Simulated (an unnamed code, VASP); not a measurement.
**One calculation of SnO, two programs**

```xyz
4
Lattice="3.9064 0.0000 0.0000 0.0000 3.9064 0.0000 0.0000 0.0000 4.6613" Properties=species:S:1:pos:R:3 pbc="T T T"
Sn    0.0000    1.9532    1.1063
Sn    1.9532    0.0000    3.5550
O     1.9532    1.9532    0.0000
O     0.0000    0.0000    0.0000
```

Change from the starting cell: epitaxial_xy strain +3.0%.

Alike in both runs: task single point; functional r2SCAN; k mesh 6 × 6 × 6; no spin polarisation.

```csv
,VASP,unnamed code
version,VASP 6.6.1,unnamed code
potentials or method,"VASP PAW PBE potentials, release 64 (Sn_d, O)","plane waves, PAW"
plane-wave cutoff (eV),520,500
occupations,"gaussian, width 0.01 eV",fixed
valence electrons in the cell,40,40
```

The unnamed code gave:

| Item | Value |
| --- | --- |
| gap on the k mesh at the Fermi level (eV) | 0.59 |
| pressure (GPa) | -2.3 |
| traceless stress, the component that is largest in VASP (GPa) | 3.46 |
| rms of the force components (eV/Å) | 0.005 |

Problem. Which values does VASP return?

Solution. gap on the k mesh at the Fermi level (eV): 0.61; pressure (GPa): -1.7; traceless stress, the component that is largest in VASP (GPa): 3.35; rms of the force components (eV/Å): 0.048.

VASP's potentials were made for PBE, not for r2SCAN. Atom by atom the forces differ by 0.053 eV/Å (rms over components).

Time and hardware:

- unnamed code: 4.5 s of wall time on 2 threads of an AMD EPYC 7R13 (Zen 3), started by `dft run input.yaml --threads 2 --pin off --max-ram 29491MiB --backend cpu --events-out ev --progress --plain --runs-dir out`.

Each run was timed once on a shared host, so it is rough. A time includes anything else that the run computed. The unnamed code was a development build. These times show the scale of the cost.
